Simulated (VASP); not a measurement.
# Nb3Si2 (Pm-3m) in VASP: single point with PBE

Aim: the single point of Nb3Si2 with PBE.

All numbers are computed with VASP 6.6.1; they aren't measurements. Logs are shortened: lines on timing, memory, paths and dates and some standing lists are left out, and cuts for length are marked.

## Step 1: The cell of the first run

It takes space group Pm-3m (No. 221, cubic). Conventional cell: a = 4.470 Å, b = 4.470 Å, c = 4.470 Å, α = 90.00°, β = 90.00°, γ = 90.00°. Nb (site symmetry 4/mmm) has 2 Si at 2.23 Å within 3.0 Å. Si (site symmetry m-3m) has 6 Nb at 2.23 Å within 3.0 Å. Si (site symmetry m-3m) has 12 Nb at 3.16 Å and 8 Si at 3.87 Å within 4.2 Å.

## Step 2: Single point, PBE

File INCAR:

```
SYSTEM = Nb3Si2
PREC = Accurate
ENCUT = 520
EDIFF = 1E-6
ISMEAR = 0
SIGMA = 0.1
LREAL = .False.
LASPH = .True.
NELM = 60
ALGO = Normal
ISIF = 2
LWAVE = .False.
LCHARG = .False.
GGA = PE
NBANDS = 32
```

File KPOINTS:

```
Automatic mesh
0
Gamma
  4 4 4
  0 0 0
```

File POSCAR:

```
Nb3Si2
1.0
    4.4697530300      0.0000000000      0.0000000000
    0.0000000000      4.4697530300      0.0000000000
    0.0000000000      0.0000000000      4.4697530300
Nb Si
3 2
Direct
    0.0000000000      0.5000000000      0.5000000000
    0.5000000000      0.0000000000      0.5000000000
    0.5000000000      0.5000000000      0.0000000000
    0.5000000000      0.5000000000      0.5000000000
    0.0000000000      0.0000000000      0.0000000000
```

Potentials or basis: VASP PAW PBE potentials, release 64 (Nb_sv, Si).

Command:

```bash
$ cat potpaw_PBE.64/Nb_sv/POTCAR potpaw_PBE.64/Si/POTCAR > POTCAR
$ mpirun -np 1 vasp_std > vasp.out
```

OUTCAR:

```text
SYSTEM = Nb3Si2
   PREC = Accurate
   ENCUT = 520
   EDIFF = 1E-6
   ISMEAR = 0
   LREAL = .False.
   LASPH = .True.
   NELM = 60
   ISIF = 2
   GGA = PE

 ion  position               nearest neighbor table
   1  0.000  0.500  0.500-   4 2.23   4 2.23
   2  0.500  0.000  0.500-   4 2.23   4 2.23
   3  0.500  0.500  0.000-   4 2.23   4 2.23
   4  0.500  0.500  0.500-   1 2.23   2 2.23   3 2.23   3 2.23   2 2.23   1 2.23
   5  0.000  0.000  0.000-

  LATTYP: Found a simple cubic cell.
 ALAT       =     4.4697530300

  Lattice vectors:

 A1 = (   4.4697530300,   0.0000000000,   0.0000000000)
 A2 = (   0.0000000000,   4.4697530300,   0.0000000000)
 A3 = (   0.0000000000,   0.0000000000,   4.4697530300)

Analysis of symmetry for initial positions (statically):
=====================================================================
 Subroutine PRICEL returns:
 Original cell was already a primitive cell.

 Routine SETGRP: Setting up the symmetry group for a
 simple cubic supercell.

 Subroutine GETGRP returns: Found 48 space group operations
 (whereof 48 operations were pure point group operations)
 out of a pool of 48 trial point group operations.

The static configuration has the point symmetry O_h .

Analysis of symmetry for dynamics (positions and initial velocities):
=====================================================================
 Subroutine PRICEL returns:
 Original cell was already a primitive cell.

 Routine SETGRP: Setting up the symmetry group for a
 simple cubic supercell.

 Subroutine GETGRP returns: Found 48 space group operations
 (whereof 48 operations were pure point group operations)
 out of a pool of 48 trial point group operations.

The dynamic configuration has the point symmetry O_h .

 Subroutine INISYM returns: Found 48 space group operations
 (whereof 48 operations are pure point group operations),
 and found     1 'primitive' translations

----------------------------------------------------------------------------------------

                                     Primitive cell

  volume of cell :      89.2998

  direct lattice vectors                    reciprocal lattice vectors
     4.469753030  0.000000000  0.000000000     0.223726008  0.000000000  0.000000000
     0.000000000  4.469753030  0.000000000     0.000000000  0.223726008  0.000000000
     0.000000000  0.000000000  4.469753030     0.000000000  0.000000000  0.223726008

  length of vectors
     4.469753030  4.469753030  4.469753030     0.223726008  0.223726008  0.223726008

  position of ions in fractional coordinates (direct lattice)
     0.000000000  0.500000000  0.500000000
     0.500000000  0.000000000  0.500000000
     0.500000000  0.500000000  0.000000000
     0.500000000  0.500000000  0.500000000
     0.000000000  0.000000000  0.000000000

  ion indices of the primitive-cell ions
   primitive index   ion index
                 1           1
                 2           2
                 3           3
                 4           4
                 5           5

----------------------------------------------------------------------------------------

 KPOINTS: Automatic mesh

Automatic generation of k-mesh.
 Grid dimensions read from file:
 generate k-points for:    4    4    4

 Generating k-lattice:

  Cartesian coordinates                     Fractional coordinates (reciprocal lattice)
     0.055931502  0.000000000  0.000000000     0.250000000  0.000000000  0.000000000
     0.000000000  0.055931502  0.000000000     0.000000000  0.250000000  0.000000000
     0.000000000  0.000000000  0.055931502     0.000000000  0.000000000  0.250000000

  Length of vectors
     0.055931502  0.055931502  0.055931502

  Shift w.r.t. Gamma in fractional coordinates (k-lattice)
     0.000000000  0.000000000  0.000000000

 Subroutine IBZKPT returns following result:
 ===========================================

 Found     10 irreducible k-points:

 Following reciprocal coordinates:
            Coordinates               Weight
  0.000000  0.000000  0.000000      1.000000
  0.250000  0.000000  0.000000      6.000000
  0.500000  0.000000  0.000000      3.000000
  0.250000  0.250000  0.000000     12.000000
  0.500000  0.250000  0.000000     12.000000
  0.500000  0.500000  0.000000      3.000000
  0.250000  0.250000  0.250000      8.000000
  0.500000  0.250000  0.250000     12.000000
  0.500000  0.500000  0.250000      6.000000
  0.500000  0.500000  0.500000      1.000000
   k-points           NKPTS =     10   k-points in BZ     NKDIM =     10   number of bands    NBANDS=     32
   number of dos      NEDOS =    301   number of ions     NIONS =      5
   total plane-waves  NPLWV =  46656
   dimension x,y,z NGX =    36 NGY =   36 NGZ =   36
   dimension x,y,z NGXF=    72 NGYF=   72 NGZF=   72
   ions per type =               3   2
   NGX,Y,Z   is equivalent  to a cutoff of  13.39, 13.39, 13.39 a.u.
   NGXF,Y,Z  is equivalent  to a cutoff of  26.78, 26.78, 26.78 a.u.
 SYSTEM =  Nb3Si2
   PREC   = accura    normal or accurate (medium, high low for compatibility)
   ISTART =      0    job   : 0-new  1-cont  2-samecut
   ICHARG =      2    charge: 1-file 2-atom 10-const
   ISPIN  =      1    spin polarized calculation?
   LNONCOLLINEAR =      F non collinear calculations
   LSORBIT =      F    spin-orbit coupling
   LASPH  =      T    aspherical Exc in radial PAW
   ENCUT  =  520.0 eV  38.22 Ry    6.18 a.u.   8.31  8.31  8.31*2*pi/ulx,y,z
   NELM   =     60;   NELMIN=  2; NELMDL= -5     # of ELM steps
   EDIFF  = 0.1E-05   stopping-criterion for ELM
   LREAL  =      F    real-space projection
   EDIFFG = 0.1E-04   stopping-criterion for IOM
   NSW    =      0    number of steps for IOM
   IBRION =     -1    ionic relax: 0-MD 1-quasi-New 2-CG
   NFREE  =      0    steps in history (QN), initial steepest desc. (CG)
   ISIF   =      2    stress and relaxation
   ISYM   =      2    0-nonsym 1-usesym 2-fastsym
   POTIM  = 0.5000    time-step for ionic-motion
   TEBEG  =    0.0;   TEEND  =   0.0 temperature during run
   PSTRESS=    0.0 pullay stress
   NELECT =      47.0000    total number of electrons
   NUPDOWN=      -1.0000    fix difference up-down
   EMIN   =  10.00;   EMAX   =-10.00  energy-range for DOS
   EFERMI =   0.00;   METHOD = LEGACY
   ISMEAR =     0;   SIGMA  =   0.10  broadening in eV -4-tet -1-fermi 0-gaus
   EFERMI_NEDOS =   21; number of points for ismear=-14 and -15
   IALGO  =     38    algorithm
   IMIX   =      4    mixing-type and parameters
     AMIX     =   0.40;   BMIX     =  1.00
     AMIX_MAG =   1.60;   BMIX_MAG =  1.00
  volume/ion in A,a.u.               =      17.86       120.52
  Fermi-wavevector in a.u.,A,eV,Ry     =   1.321774  2.497791 23.770561  1.747087
  Thomas-Fermi vector in A             =   2.451504
   LORBIT       =      0    0 simple, 1 ext, 2 COOP (PROOUT), +10 PAW based schemes
   GGA     = PE    functional components
   LHFCALC =     F    Hartree Fock is set to
   AEXX    =    0.0000 exact exchange contribution
   IVDW    =     0    specifies the selected vdW correction
   LEPSILON=     F    determine dielectric tensor
   LRPA    =     F    only Hartree local field effects (RPA)
 non-spin polarized calculation
 Gauss-broadening in eV      SIGMA  =   0.10
  energy-cutoff  :      520.00
  volume of cell :       89.30
 maximum number of plane-waves:      2469
 NGX is ok and might be reduce to    36
   NGX = 17   NGY = 17   NGZ = 17

 number of electron      47.0000009 magnetization

 Free energy of the ion-electron system (eV)
  ---------------------------------------------------
  ext. energy  EPLUGINS =         0.00000000
  ---------------------------------------------------
  free energy    TOTEN  =       -37.29998295 eV

  energy without entropy =      -37.25337464  energy(sigma->0) =      -37.27667879

 E-fermi :   9.8748     XC(G=0): -11.5201

 val. band max:        9.8594458383   @ k =   0.2500   0.2500   0.0000
 cond. band min:       9.8822386983   @ k =   0.5000   0.0000   0.0000
 fundamental gap:      0.0227928599
 Fermi energy:         9.8748465632

 k-point     1 :       0.0000    0.0000    0.0000
  band No.  band energies     occupation
      1     -45.0392      2.00000
      2     -44.9320      2.00000
      3     -44.9320      2.00000
      4     -21.4745      2.00000
      5     -21.4745      2.00000
      6     -21.4745      2.00000
[... 24 lines left out ...]
     31      11.6612      0.00000
     32      13.6939      0.00000

 k-point     2 :       0.2500    0.0000    0.0000
  band No.  band energies     occupation
      1     -45.0254      2.00000
      2     -44.9451      2.00000
      3     -44.9318      2.00000
      4     -21.4388      2.00000
      5     -21.4388      2.00000
      6     -21.4195      2.00000
[... 24 lines left out ...]
     31      12.6536      0.00000
     32      13.7157      0.00000

 k-point     3 :       0.5000    0.0000    0.0000
  band No.  band energies     occupation
      1     -45.0035      2.00000
      2     -44.9664      2.00000
      3     -44.9317      2.00000
      4     -21.3957      2.00000
      5     -21.3957      2.00000
      6     -21.3297      2.00000
[... 24 lines left out ...]
     31      13.8405      0.00000
     32      13.8409      0.00000

 k-point     4 :       0.2500    0.2500    0.0000
  band No.  band energies     occupation
      1     -45.0131      2.00000
      2     -44.9491      2.00000
      3     -44.9394      2.00000
      4     -21.5146      2.00000
      5     -21.4009      2.00000
      6     -21.2865      2.00000
[... 24 lines left out ...]
     31      13.0293      0.00000
     32      13.0736      0.00000

 k-point     5 :       0.5000    0.2500    0.0000
  band No.  band energies     occupation
      1     -44.9926      2.00000
      2     -44.9663      2.00000
      3     -44.9419      2.00000
      4     -21.5319      2.00000
      5     -21.3536      2.00000
      6     -21.2123      2.00000
[... 24 lines left out ...]
     31      13.3917      0.00000
     32      13.8659      0.00000

 k-point     6 :       0.5000    0.5000    0.0000
  band No.  band energies     occupation
      1     -44.9676      2.00000
      2     -44.9662      2.00000
      3     -44.9662      2.00000
      4     -21.6005      2.00000
      5     -21.2967      2.00000
      6     -21.2710      2.00000
[... 24 lines left out ...]
     31      13.4585      0.00000
     32      13.4585      0.00000

 k-point     7 :       0.2500    0.2500    0.2500
  band No.  band energies     occupation
      1     -45.0027      2.00000
      2     -44.9490      2.00000
      3     -44.9490      2.00000
      4     -21.6215      2.00000
      5     -21.2642      2.00000
      6     -21.2642      2.00000
[... 24 lines left out ...]
     31      12.9407      0.00000
     32      13.4486      0.00000

 k-point     8 :       0.5000    0.2500    0.2500
  band No.  band energies     occupation
      1     -44.9848      2.00000
      2     -44.9662      2.00000
      3     -44.9489      2.00000
      4     -21.6748      2.00000
      5     -21.2201      2.00000
      6     -21.2070      2.00000
[... 24 lines left out ...]
     31      12.9100      0.00000
     32      13.1338      0.00000

 k-point     9 :       0.5000    0.5000    0.2500
  band No.  band energies     occupation
      1     -44.9667      2.00000
      2     -44.9660      2.00000
      3     -44.9660      2.00000
      4     -21.7586      2.00000
      5     -21.2701      2.00000
      6     -21.2073      2.00000
[... 24 lines left out ...]
     31      13.1737      0.00000
     32      13.1737      0.00000

 k-point    10 :       0.5000    0.5000    0.5000
  band No.  band energies     occupation
      1     -44.9659      2.00000
      2     -44.9659      2.00000
      3     -44.9659      2.00000
      4     -21.8608      2.00000
      5     -21.2693      2.00000
      6     -21.2693      2.00000
[... 24 lines left out ...]
     31      13.3069      0.00000
     32      13.3069      0.00000

------------------------ aborting loop because EDIFF is reached ----------------------------------------

  FORCE on cell =-STRESS in cart. coord.  units (eV):
  Direction    XX          YY          ZZ          XY          YZ          ZX
  --------------------------------------------------------------------------------------
  -------------------------------------------------------------------------------------
  Total        8.4125256      8.4125256      8.4125256     -0.0000000      0.0000000      0.0000000
  in kB      150.9337620    150.9337620    150.9337620     -0.0000000      0.0000000      0.0000000
  external PRESSURE =     150.9337620 kB  Pullay stress =       0.0000000 kB

 VOLUME and BASIS-vectors are now :
 -----------------------------------------------------------------------------
  energy-cutoff  :      520.00
  volume of cell :       89.30
      direct lattice vectors                 reciprocal lattice vectors
     4.469753030  0.000000000  0.000000000     0.223726008  0.000000000  0.000000000
     0.000000000  4.469753030  0.000000000     0.000000000  0.223726008  0.000000000
     0.000000000  0.000000000  4.469753030     0.000000000  0.000000000  0.223726008

 POSITION                                       TOTAL-FORCE (eV/Angst)
 -----------------------------------------------------------------------------------
      0.00000      2.23488      2.23488         0.000000      0.000000      0.000000
      2.23488      0.00000      2.23488         0.000000      0.000000      0.000000
      2.23488      2.23488      0.00000         0.000000      0.000000      0.000000
      2.23488      2.23488      2.23488         0.000000      0.000000      0.000000
      0.00000      0.00000      0.00000         0.000000      0.000000      0.000000
 -----------------------------------------------------------------------------------
    total drift:                                0.000000      0.000000      0.000000

  FREE ENERGIE OF THE ION-ELECTRON SYSTEM (eV)
  ---------------------------------------------------
  free  energy   TOTEN  =       -37.2999829533 eV

  energy  without entropy=      -37.2533746358  energy(sigma->0) =      -37.27667879
```

It took 30 s on 1 thread of Intel Xeon Platinum 8488C (Sapphire Rapids), shared host; peak memory 0.2 GiB.

What came out:

```
Free energy : -37.3000 eV
Pressure    : 15.1 GPa
```
